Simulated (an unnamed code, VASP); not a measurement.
# Se in VASP and in the unnamed code

```
Se
1.0
     5.49912    0.00000    0.00000
     0.00000    5.49912    0.00000
     0.00000    0.00000    5.49912
Se
8
Direct
  0.50000 0.50000 0.50000
  0.00000 0.00000 0.00000
  0.25000 0.00000 0.50000
  0.50000 0.25000 0.00000
  0.50000 0.75000 0.00000
  0.75000 0.00000 0.50000
  0.00000 0.50000 0.75000
  0.00000 0.50000 0.25000
```

Alike in both runs: functional PBE; k mesh 8 × 8 × 8; occupations gaussian, width 0.1 eV; no spin polarisation.

The unnamed code relaxed the structure, and its values are those at the end. VASP's run is a single point on that final structure, the one shown.

```csv
,VASP,unnamed code
version,VASP 6.6.1,unnamed code
potentials or method,"VASP PAW PBE potentials, release 64 (Se)","scalar-relativistic, plane waves, PAW"
plane-wave cutoff (eV),520,420
valence electrons in the cell,48,128
```

```csv
,VASP,unnamed code,unnamed code less VASP
gap on the k mesh at the Fermi level (eV),none,none,-
pressure (GPa),0.0,0.0,-0.01
```

A gap of «none» marks a metal or a gap that the smearing closes. VASP's potentials hold 48 valence electrons a cell and the unnamed code's 128, so a difference there can come from the potentials and not from the codes.
